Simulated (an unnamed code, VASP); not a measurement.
Two plane-wave programs on SiNi

Contents of INCAR:

```
SYSTEM = SiNi
ALGO = Normal ; EDIFF = 1E-6
ENCUT = 690 ; GGA = PE
GGA_COMPAT = .FALSE. ; ISIF = 2
ISMEAR = -1 ; ISPIN = 2
LASPH = .TRUE. ; LCHARG = .FALSE.
LMAXMIX = 4 ; LORBIT = 11
LREAL = .FALSE. ; LWAVE = .FALSE.
MAGMOM = 1 1 0 0 ; NBANDS = 34
NELM = 200 ; NUPDOWN = 2.0
PREC = Accurate ; SIGMA = 0.05
```

File KPOINTS:

```
k-points
0
G
  8 7 5
  0 0 0
```

Contents of POSCAR:

```
SiNi
1.0
    2.9427706600      0.0000000000      0.0000000000
    0.0000000000      3.2803255400      0.0000000000
    0.0000000000      0.0000000000      4.6774467600
Ni Si
2 2
Direct
    0.5000000000      0.5000000000      0.3424955900
    0.0000000000      0.0000000000      0.6575044100
    0.5000000000      0.5000000000      0.8431431600
    0.0000000000      0.0000000000      0.1568568400
```

Contents of input.yaml:

```yaml
crystal:
  lattice:
    - [2.94277066, 0.0, 0.0]
    - [0.0, 3.28032554, 0.0]
    - [0.0, 0.0, 4.67744676]
  atoms:
    - { symbol: Ni, position: [0.5, 0.5, 0.34249559], spin: 1.0 }
    - { symbol: Ni, position: [0.0, 0.0, 0.65750441], spin: 1.0 }
    - { symbol: Si, position: [0.5, 0.5, 0.84314316] }
    - { symbol: Si, position: [0.0, 0.0, 0.15685684] }
hamiltonian:
  xc: pbe
  pseudopotentials: { kind: paw }
magnetization:
  spin_polarized: true
  initial_magnetization: 2.0
  spin_locking: { lock_magnetization: hard }
kpoints:
  mp_grid: { grid: [8, 7, 5] }
scf:
  occupations: { method: fermi_dirac, width: 0.05 }
  lower_state_search: "off"
output:
  forces: true
  stress: true
  eigenvalues: true
```

Alike in both runs: task single point; functional PBE; k mesh 8 × 7 × 5; occupations fermi-dirac, width 0.05 eV; collinear spin; fixed moment 2 μB.

|  | VASP | unnamed code |
| --- | --- | --- |
| version | VASP 6.6.1 | unnamed code |
| potentials or method | VASP PAW PBE potentials, release 64 (Ni_sv_GW, Si) | unnamed-code PAW |
| plane-wave cutoff (eV) | 690 | 420 |
| valence electrons in the cell | 44 | 44 |

|  | VASP | unnamed code | unnamed code less VASP |
| --- | --- | --- | --- |
| pressure (GPa) | 13.8 | 14.8 | +0.95 |
| traceless stress, the component that is largest in VASP (GPa) | -2.17 | -2.16 | +0.012 |
| rms of the force components (eV/Å) | 0.217 | 0.214 | -0.0036 |
| net moment per atom (μB) | 0.50 | 0.50 | 0.000 |
| size of the moment on the site where the two differ most (μB) | 0.14 | 0.16 | +0.015 |

Site moments also hang on the region over which each program counts them. Atom by atom the forces differ by 0.005 eV/Å (rms over components). The functional is the same, so the differences come from potentials, cutoffs and numerics.

How long it took:

|  | VASP | unnamed code |
| --- | --- | --- |
| wall time | not given | 5 s |
| run on | 1 core | 2 threads |
| processor | Intel Xeon Platinum 8259CL (Skylake/Cascade Lake) | Arm Neoverse V1 |
| launch command | `mpirun -np 1 vasp_std > vasp.out` | `dft run input.yaml --threads 2 --pin off --max-ram 5632MiB --backend cpu --events-out ev --progress --plain --runs-dir out` |

Each run was timed once on a shared host, so it is rough. A time includes anything else that the run computed. The unnamed code was a development build.
